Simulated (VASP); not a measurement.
**SiGe: single point with PBE+D3(BJ)**

SiGe, a slab with vacuum:

```
Si Ge
1.0
     4.02700    0.00000    0.00000
    -2.01350    3.48748    0.00000
     0.00000    0.00000   28.00000
Si Ge
1 1
Cartesian
  0.0000 2.3250 14.2145
  2.0135 1.1625 13.7855
```

```json
{
 "Program": "VASP 6.6.1",
 "Task": "single point",
 "Functional": "PBE",
 "Dispersion": "D3(BJ)",
 "Potentials or basis": "VASP PAW PBE potentials, release 64 (Si, Ge_d)",
 "Cutoff": "410 eV",
 "k mesh": "12 × 12 × 1",
 "Occupations": "gaussian, width 0.1 eV",
 "Spin": "no spin polarisation"
}
```

```yaml
Largest_force: 0.219 eV/Å
Band_gap_on_the_k_mesh: 0.01 eV
Dispersion_energy_per_atom: -0.163 eV
```

Forces in eV/Å, atoms in the order of the input:
```
Si   0.000  0.000  0.219
Ge   0.000  0.000 -0.219
```

Levels at points of the mesh, in eV from the valence-band top:
```csv
k point,band 5,band 6,band 7,band 8,band 9,band 10,band 11,band 12,band 13,band 14
"(0.00, 0.00, 0.00)",-24.63,-11.30,-3.06,-1.30,-1.30,0.23,2.75,3.09,3.09,4.29
"(0.50, 0.00, 0.00)",-24.62,-9.35,-7.41,-2.68,-1.02,0.72,0.93,5.66,6.33,6.87
```

Run time: 86 s on 1 thread of Intel Xeon 8481C, with other jobs on the host, peak memory 0.43 GiB.

Caveat: semilocal functionals underestimate gaps, and a narrow one can read as zero.
